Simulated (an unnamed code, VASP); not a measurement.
## One calculation of Ta2N, two programs

```
CELL_PARAMETERS angstrom
3.07667 0.00000 0.00000
-1.53833 2.66447 0.00000
0.00000 0.00000 4.53932
ATOMIC_POSITIONS crystal
Ta 0.66667 0.33333 0.74637
Ta 0.33333 0.66667 0.25363
N 0.00000 0.00000 0.00000
```

Alike in both runs: task single point; functional PBEsol; k mesh 18 × 18 × 10; occupations gaussian, width 0.15 eV; no spin polarisation.

```csv
,VASP,unnamed code
version,VASP 6.6.1,unnamed code
potentials or method,"VASP PAW PBE potentials, release 64 (Ta_sv_GW, N)","scalar-relativistic, plane waves, PAW"
plane-wave cutoff (eV),700,520
valence electrons in the cell,31,31
```

```tsv
	VASP	unnamed code	unnamed code less VASP
gap on the k mesh at the Fermi level (eV)	none	none	-
pressure (GPa)	21.9	21.8	-0.06
traceless stress, the component that is largest in VASP (GPa)	11.04	11.20	+0.158
rms of the force components (eV/Å)	0.004	0.029	+0.0247
```

VASP's potentials were made for PBE, not for PBEsol, and the unnamed code warns of the same on its side. Atom by atom the forces differ by 0.025 eV/Å (rms over components). A gap of «none» marks a metal or a gap that the smearing closes.

Spin-orbit coupling is off throughout.

Time and hardware:

|  | VASP | unnamed code |
| --- | --- | --- |
| wall time | not given | 4.6 s |
| run on | 1 core | 2 threads |
| processor | Intel Xeon Platinum 8488C (Sapphire Rapids) | Intel Xeon 6975P-C (Granite Rapids) |
| launch command | `mpirun -np 1 vasp_std > vasp.out` | `dft run input.yaml --threads 2 --pin off --max-ram 4096MiB --backend cpu --events-out ev --progress --plain --runs-dir out` |

Each time is that of a single run on a shared host, so it is rough. A run may also have computed things that aren't shown. The unnamed code was a development build.
